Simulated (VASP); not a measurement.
A run of VASP 6.6.1 is set up as follows.

INCAR

```
SYSTEM = ZrTa2N4
PREC = Accurate
ENCUT = 600
EDIFF = 1E-6
ISMEAR = 0
SIGMA = 0.15
LREAL = .FALSE.
LASPH = .TRUE.
NELM = 120
ALGO = Normal
ISIF = 2
LWAVE = .FALSE.
LCHARG = .FALSE.
GGA = PE
NBANDS = 36
GGA_COMPAT = .FALSE.
```

The input KPOINTS:

```
regular mesh
0
G
  4 4 4
  0 0 0
```

Contents of POSCAR:

```
ZrTa2N4
1.0
   -2.3543171059      2.3543171059      5.0101286397
    2.3543171059     -2.3543171059      5.0101286397
    2.3543171059      2.3543171059     -5.0101286397
Zr Ta N
1 2 4
Direct
    0.0000000000      0.0000000000      0.0000000000
    0.2500000000      0.7500000000      0.5000000000
    0.7500000000      0.2500000000      0.5000000000
    0.3764558078      0.9054897231      0.0000000000
    0.9054897231      0.3764558078      0.0000000000
    0.0945102769      0.0945102769      0.4709660846
    0.6235441922      0.6235441922      0.5290339154
```

Potentials or basis: VASP PAW PBE potentials, release 64 (Zr_sv, Ta_pv, N).

The run is started by

```bash
$ cat potpaw_PBE.64/Zr_sv/POTCAR potpaw_PBE.64/Ta_pv/POTCAR potpaw_PBE.64/N/POTCAR > POTCAR
$ mpirun -np 1 vasp_std > vasp.out
```

Task: Predict the pressure.

Result: 0.4 GPa.

Task: What does it give for the band gap on the k mesh?

Result: Zero (bands 27 and 28 overlap by 1.36 eV).

Forces on the atoms (eV/Å):
```
Zr   0.000  0.000  0.000
Ta   0.000  0.000  0.000
Ta   0.000  0.000  0.000
N    0.003 -0.003 -0.063
N   -0.003  0.003 -0.063
N   -0.003 -0.003  0.063
N    0.003  0.003  0.063
```

Caveat: the k points lie up to 0.37 Å⁻¹ apart, too coarse for converged energies and pressures of a metal; spin-orbit coupling is left out, which moves the levels of the heavy elements.

The PBE single point behind this (7 atoms in its input) took 1.9 min (wall time) on one MPI rank of Intel Xeon (Emerald Rapids). The host was shared with other jobs.
